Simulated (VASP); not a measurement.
# GaAs (gw) (Imm2) in VASP: notebook

Runs on GaAs (gw). Level: PBEsol. Tasks: single point.

All numbers are computed with VASP 6.6.1; they aren't measurements. Logs are shortened: lines on timing, memory, paths and dates and some standing lists are left out, and cuts for length are marked.

### Step 1. The cell of the first run

The structure is orthorhombic, space group Imm2 (No. 44). Conventional cell: a = 3.962 Å, b = 4.025 Å, c = 5.603 Å, α = 90.00°, β = 90.00°, γ = 90.00°. Ga (site symmetry mm2) has 4 As at 2.43 to 2.44 Å within 3.2 Å. As (site symmetry mm2) has 4 Ga at 2.43 to 2.44 Å within 3.2 Å.

### Step 2. Single point, PBEsol

File INCAR:

```
SYSTEM = GaAs
PREC = Accurate
ENCUT = 500
EDIFF = 1E-6
ISMEAR = 0
SIGMA = 0.01
LREAL = .False.
LASPH = .True.
NELM = 120
ALGO = Normal
ISIF = 2
LWAVE = .False.
LCHARG = .True.
GGA = PS
LELF = .True.
LVHAR = .True.
NBANDS = 16
GGA_COMPAT = .False.
```

File KPOINTS:

```
Automatic mesh
0
Gamma
  4 4 4
  0 0 0
```

File POSCAR:

```
GaAs
1.0
    0.0223259327      2.8237427600      2.8014168273
    2.8237427600      0.0223259327      2.8014168273
    2.8460686927      2.8460686927      0.0000000000
Ga As
1 1
Direct
    0.0011694798      0.0011694798     -0.0011694798
    0.2488305202      0.2488305202      0.2511694798
```

Potentials or basis: VASP PAW PBE potentials, release 64 (Ga_d, As).

Started as:

```
$ cat potpaw_PBE.64/Ga_d/POTCAR potpaw_PBE.64/As/POTCAR > POTCAR
$ mpirun -np 1 vasp_std > vasp.out
```

OUTCAR:

```text
SYSTEM = GaAs
   PREC = Accurate
   ENCUT = 500
   EDIFF = 1E-6
   ISMEAR = 0
   LREAL = .False.
   LASPH = .True.
   NELM = 120
   ISIF = 2
   GGA = PS

 ion  position               nearest neighbor table
   1  0.001  0.001  0.999-   2 2.43   2 2.43   2 2.44   2 2.44
   2  0.249  0.249  0.251-   1 2.43   1 2.43   1 2.44   1 2.44

  LATTYP: Found a body centered orthorhombic cell.
 ALAT       =     3.9618016710
 B/A-ratio  =     1.0159390295
 C/A-ratio  =     1.4142135624

  Lattice vectors:

 A1 = (   2.8237427600,   0.0223259327,  -2.8014168273)
 A2 = (  -2.8237427600,  -0.0223259327,  -2.8014168273)
 A3 = (   0.0223259327,   2.8237427600,   2.8014168273)

Analysis of symmetry for initial positions (statically):
=====================================================================
 Subroutine PRICEL returns:
 Original cell was already a primitive cell.

 Routine SETGRP: Setting up the symmetry group for a
 body centered orthorhombic supercell.

 Subroutine GETGRP returns: Found  4 space group operations
 (whereof  4 operations were pure point group operations)
 out of a pool of  8 trial point group operations.

The static configuration has the point symmetry C_2v.

Analysis of symmetry for dynamics (positions and initial velocities):
=====================================================================
 Subroutine PRICEL returns:
 Original cell was already a primitive cell.

 Routine SETGRP: Setting up the symmetry group for a
 body centered orthorhombic supercell.

 Subroutine GETGRP returns: Found  4 space group operations
 (whereof  4 operations were pure point group operations)
 out of a pool of  8 trial point group operations.

The dynamic configuration has the point symmetry C_2v.

 Subroutine INISYM returns: Found  4 space group operations
 (whereof  4 operations are pure point group operations),
 and found     1 'primitive' translations

----------------------------------------------------------------------------------------

                                     Primitive cell

  volume of cell :      44.6715

  direct lattice vectors                    reciprocal lattice vectors
     0.022325933  2.823742760  2.801416827    -0.178481115  0.178481115  0.178481115
     2.823742760  0.022325933  2.801416827     0.178481115 -0.178481115  0.178481115
     2.846068693  2.846068693  0.000000000     0.175680932  0.175680932 -0.178481115

  length of vectors
     3.977682474  3.977682474  4.024948945     0.309138360  0.309138360  0.305913531

  position of ions in fractional coordinates (direct lattice)
     0.001169480  0.001169480  0.998830520
     0.248830520  0.248830520  0.251169480

  ion indices of the primitive-cell ions
   primitive index   ion index
                 1           1
                 2           2

----------------------------------------------------------------------------------------

 KPOINTS: Automatic mesh

Automatic generation of k-mesh.
 Grid dimensions read from file:
 generate k-points for:    4    4    4

 Generating k-lattice:

  Cartesian coordinates                     Fractional coordinates (reciprocal lattice)
    -0.044620279  0.044620279  0.044620279     0.250000000 -0.000000000  0.000000000
     0.044620279 -0.044620279  0.044620279    -0.000000000  0.250000000  0.000000000
     0.043920233  0.043920233 -0.044620279    -0.000000000 -0.000000000  0.250000000

  Length of vectors
     0.077284590  0.077284590  0.076478383

  Shift w.r.t. Gamma in fractional coordinates (k-lattice)
     0.000000000  0.000000000  0.000000000

 Subroutine IBZKPT returns following result:
 ===========================================

 Found     18 irreducible k-points:

 Following reciprocal coordinates:
            Coordinates               Weight
  0.000000  0.000000  0.000000      1.000000
  0.250000  0.000000  0.000000      4.000000
  0.500000  0.000000  0.000000      2.000000
  0.250000  0.250000  0.000000      2.000000
  0.500000  0.250000  0.000000      4.000000
 -0.250000  0.250000  0.000000      2.000000
[... 10 lines left out ...]
  0.250000  0.250000  0.500000      2.000000
 -0.250000  0.250000  0.500000      2.000000
   k-points           NKPTS =     18   k-points in BZ     NKDIM =     18   number of bands    NBANDS=     16
   number of dos      NEDOS =    301   number of ions     NIONS =      2
   total plane-waves  NPLWV =  27000
   dimension x,y,z NGX =    30 NGY =   30 NGZ =   30
   dimension x,y,z NGXF=    60 NGYF=   60 NGZF=   60
   ions per type =               1   1
   NGX,Y,Z   is equivalent  to a cutoff of  12.54, 12.54, 12.39 a.u.
   NGXF,Y,Z  is equivalent  to a cutoff of  25.08, 25.08, 24.78 a.u.
 SYSTEM =  GaAs
   PREC   = accura    normal or accurate (medium, high low for compatibility)
   ISTART =      0    job   : 0-new  1-cont  2-samecut
   ICHARG =      2    charge: 1-file 2-atom 10-const
   ISPIN  =      1    spin polarized calculation?
   LNONCOLLINEAR =      F non collinear calculations
   LSORBIT =      F    spin-orbit coupling
   LASPH  =      T    aspherical Exc in radial PAW
   ENCUT  =  500.0 eV  36.75 Ry    6.06 a.u.   7.25  7.25  7.34*2*pi/ulx,y,z
   NELM   =    120;   NELMIN=  2; NELMDL= -5     # of ELM steps
   EDIFF  = 0.1E-05   stopping-criterion for ELM
   LREAL  =      F    real-space projection
   EDIFFG = 0.1E-04   stopping-criterion for IOM
   NSW    =      0    number of steps for IOM
   IBRION =     -1    ionic relax: 0-MD 1-quasi-New 2-CG
   NFREE  =      0    steps in history (QN), initial steepest desc. (CG)
   ISIF   =      2    stress and relaxation
   ISYM   =      2    0-nonsym 1-usesym 2-fastsym
   POTIM  = 0.5000    time-step for ionic-motion
   TEBEG  =    0.0;   TEEND  =   0.0 temperature during run
   PSTRESS=    0.0 pullay stress
   NELECT =      18.0000    total number of electrons
   NUPDOWN=      -1.0000    fix difference up-down
   EMIN   =  10.00;   EMAX   =-10.00  energy-range for DOS
   EFERMI =   0.00;   METHOD = LEGACY
   ISMEAR =     0;   SIGMA  =   0.01  broadening in eV -4-tet -1-fermi 0-gaus
   EFERMI_NEDOS =   21; number of points for ismear=-14 and -15
   IALGO  =     38    algorithm
   IMIX   =      4    mixing-type and parameters
     AMIX     =   0.40;   BMIX     =  1.00
     AMIX_MAG =   1.60;   BMIX_MAG =  1.00
  volume/ion in A,a.u.               =      22.34       150.73
  Fermi-wavevector in a.u.,A,eV,Ry     =   1.209174  2.285007 19.893095  1.462101
  Thomas-Fermi vector in A             =   2.344759
   LORBIT       =      0    0 simple, 1 ext, 2 COOP (PROOUT), +10 PAW based schemes
   GGA     = PS    functional components
   LHFCALC =     F    Hartree Fock is set to
   AEXX    =    0.0000 exact exchange contribution
   IVDW    =     0    specifies the selected vdW correction
   LEPSILON=     F    determine dielectric tensor
   LRPA    =     F    only Hartree local field effects (RPA)
 non-spin polarized calculation
 Gauss-broadening in eV      SIGMA  =   0.01
  energy-cutoff  :      500.00
  volume of cell :       44.67
 maximum number of plane-waves:      1151
 NGX is ok and might be reduce to    30
   NGX = 15   NGY = 15   NGZ = 15

 number of electron      18.0000002 magnetization

 Free energy of the ion-electron system (eV)
  ---------------------------------------------------
  ext. energy  EPLUGINS =         0.00000000
  ---------------------------------------------------
  free energy    TOTEN  =        -8.89994528 eV

  energy without entropy =       -8.89994528  energy(sigma->0) =       -8.89994528

 E-fermi :   4.1284     XC(G=0):  -9.8003

 val. band max:        4.0132661131   @ k =   0.0000   0.0000   0.0000
 cond. band min:       4.4841004898   @ k =   0.0000   0.0000   0.0000
 fundamental gap:      0.4708343767
 Fermi energy:         4.1284085976

 k-point     1 :       0.0000    0.0000    0.0000
  band No.  band energies     occupation
      1     -10.8920      2.00000
      2     -10.8916      2.00000
      3     -10.8898      2.00000
      4     -10.8105      2.00000
      5     -10.8092      2.00000
      6      -8.8757      2.00000
[... 8 lines left out ...]
     15      13.9948      0.00000
     16      14.1451      0.00000

 k-point     2 :       0.2500    0.0000    0.0000
  band No.  band energies     occupation
      1     -10.9372      2.00000
      2     -10.8799      2.00000
      3     -10.8785      2.00000
      4     -10.8099      2.00000
      5     -10.8090      2.00000
      6      -8.1559      2.00000
[... 8 lines left out ...]
     15      12.8090      0.00000
     16      12.9842      0.00000

 k-point     3 :       0.5000    0.0000    0.0000
  band No.  band energies     occupation
      1     -10.9761      2.00000
      2     -10.8714      2.00000
      3     -10.8704      2.00000
      4     -10.8055      2.00000
      5     -10.8051      2.00000
      6      -7.0237      2.00000
[... 8 lines left out ...]
     15      15.7556      0.00000
     16      15.9223      0.00000

 k-point     4 :       0.2500    0.2500    0.0000
  band No.  band energies     occupation
      1     -10.9565      2.00000
      2     -10.8670      2.00000
      3     -10.8662      2.00000
      4     -10.8233      2.00000
      5     -10.8023      2.00000
      6      -7.9175      2.00000
[... 8 lines left out ...]
     15      15.0176      0.00000
     16      15.3175      0.00000
[... 210 lines left out ...]
 k-point    16 :       0.5000   -0.0000    0.5000
  band No.  band energies     occupation
      1     -11.0060      2.00000
      2     -10.8400      2.00000
      3     -10.8395      2.00000
      4     -10.8364      2.00000
      5     -10.7969      2.00000
      6      -6.2988      2.00000
[... 8 lines left out ...]
     15      17.0635      0.00000
     16      17.3402      0.00000

 k-point    17 :       0.2500    0.2500    0.5000
  band No.  band energies     occupation
      1     -10.9684      2.00000
      2     -10.8663      2.00000
      3     -10.8658      2.00000
      4     -10.8117      2.00000
      5     -10.8103      2.00000
      6      -7.2240      2.00000
[... 8 lines left out ...]
     15      13.9723      0.00000
     16      16.5162      0.00000

 k-point    18 :      -0.2500    0.2500    0.5000
  band No.  band energies     occupation
      1     -10.9926      2.00000
      2     -10.8588      2.00000
      3     -10.8450      2.00000
      4     -10.8202      2.00000
      5     -10.8065      2.00000
      6      -6.2334      2.00000
[... 8 lines left out ...]
     15      16.0489      0.00000
     16      17.2016      0.00000

------------------------ aborting loop because EDIFF is reached ----------------------------------------

  FORCE on cell =-STRESS in cart. coord.  units (eV):
  Direction    XX          YY          ZZ          XY          YZ          ZX
  --------------------------------------------------------------------------------------
  -------------------------------------------------------------------------------------
  Total        0.3603679      0.3603679      0.4909676     -0.2323833      0.0000000     -0.0000000
  in kB       12.9248592     12.9248592     17.6089136     -8.3345986      0.0000000     -0.0000000
  external PRESSURE =      14.4862107 kB  Pullay stress =       0.0000000 kB

 VOLUME and BASIS-vectors are now :
 -----------------------------------------------------------------------------
  energy-cutoff  :      500.00
  volume of cell :       44.67
      direct lattice vectors                 reciprocal lattice vectors
     0.022325933  2.823742760  2.801416827    -0.178481115  0.178481115  0.178481115
     2.823742760  0.022325933  2.801416827     0.178481115 -0.178481115  0.178481115
     2.846068693  2.846068693  0.000000000     0.175680932  0.175680932 -0.178481115

 POSITION                                       TOTAL-FORCE (eV/Angst)
 -----------------------------------------------------------------------------------
      2.84607      2.84607      0.00655        -0.000000     -0.000000     -0.010140
      1.42303      1.42303      1.39416         0.000000      0.000000      0.010140
 -----------------------------------------------------------------------------------
    total drift:                               -0.000002     -0.000002     -0.000225

  FREE ENERGIE OF THE ION-ELECTRON SYSTEM (eV)
  ---------------------------------------------------
  free  energy   TOTEN  =        -8.8999452832 eV

  energy  without entropy=       -8.8999452832  energy(sigma->0) =       -8.89994528
```

Wall time 26 s (1 thread of AMD EPYC 7R43 (Zen 3), shared host); peak memory 0.13 GiB.

What came out:

* Free energy: -8.8999 eV
* Pressure: 1.4 GPa
* Largest force: 0.010 eV/Å
* Band gap on the k mesh: 0.47 eV, direct

Forces in eV/Å, atoms in the order of the input:
```
Ga   0.000  0.000 -0.010
As   0.000  0.000  0.010
```

Levels at points of the mesh, in eV from the valence-band top:
```
           k point  band 7  band 8  band 9  band 10  band 11  band 12
(0.00, 0.00, 0.00)   -0.13   -0.02    0.00     0.47     3.53     3.60
(0.50, 0.00, 0.00)   -6.80   -1.32   -1.21     0.80     4.42     4.52
(0.50, 0.50, 0.00)   -6.95   -2.93   -2.74     1.15     1.50    10.11
(0.00, 0.00, 0.50)   -6.84   -1.19   -1.18     0.96     4.54     4.55
(0.50, 0.00, 0.50)   -7.00   -2.79   -2.78     1.26     1.51    10.07
```

Caveat: the k points lie up to 0.49 Å⁻¹ apart; the PAW data sets were made with another functional, which shifts forces and pressure a little.

### Step 3. Single point, PBEsol

File INCAR:

```
PREC     = Accurate       # precision mode
ENCUT    = 500            # plane-wave cutoff, eV
EDIFF    = 1E-6           # SCF threshold, eV
ISMEAR   = 0              # smearing method
SIGMA    = 0.01           # smearing width, eV
LREAL    = F              # projectors in reciprocal space
LASPH    = T              # aspherical terms in the spheres
NELM     = 120            # most SCF steps
ALGO     = Normal         # electronic algorithm
ISIF     = 2              # what is computed and relaxed
LWAVE    = F              # write WAVECAR
LCHARG   = F              # write CHGCAR
GGA      = PS             # functional
NBANDS   = 16             # bands
GGA_COMPAT= F
```

File KPOINTS:

```
Automatic mesh
0
Gamma
  4 4 4
```

POSCAR is that of step 2.

Potentials or basis: VASP PAW PBE potentials, release 64 (Ga_d, As).

Started as:

```
$ cat potpaw_PBE.64/Ga_d/POTCAR potpaw_PBE.64/As/POTCAR > POTCAR
$ mpirun -np 1 vasp_std > vasp.out
```

Wall time 31 s (1 thread of AMD EPYC 7R43 (Zen 3), shared host); peak memory 0.13 GiB.

The run converged. Its results:

```yaml
Free_energy: -8.8999 eV
Pressure: 1.4 GPa
Largest_force: 0.010 eV/Å
Band_gap_on_the_k_mesh: 0.47 eV, direct
```

Forces on the atoms (eV/Å):
```
Ga   0.000  0.000 -0.010
As   0.000  0.000  0.010
```

Stress tensor (GPa, compression positive):
```
 1.29 -0.83  0.00
-0.83  1.29  0.00
 0.00  0.00  1.76
```

Levels at points of the mesh, in eV from the valence-band top:
| k point | band 7 | band 8 | band 9 | band 10 | band 11 | band 12 |
| --- | --- | --- | --- | --- | --- | --- |
| (0.00, 0.00, 0.00) | -0.13 | -0.02 | 0.00 | 0.47 | 3.53 | 3.60 |
| (0.50, 0.00, 0.00) | -6.80 | -1.32 | -1.21 | 0.80 | 4.42 | 4.52 |
| (0.50, 0.50, 0.00) | -6.95 | -2.93 | -2.74 | 1.15 | 1.50 | 10.11 |
| (0.00, 0.00, 0.50) | -6.84 | -1.19 | -1.18 | 0.96 | 4.54 | 4.55 |
| (0.50, 0.00, 0.50) | -7.00 | -2.79 | -2.78 | 1.26 | 1.51 | 10.07 |

Caveat: the k points lie up to 0.49 Å⁻¹ apart; the PAW data sets were made with another functional, which shifts forces and pressure a little. A k mesh can miss the band edges.
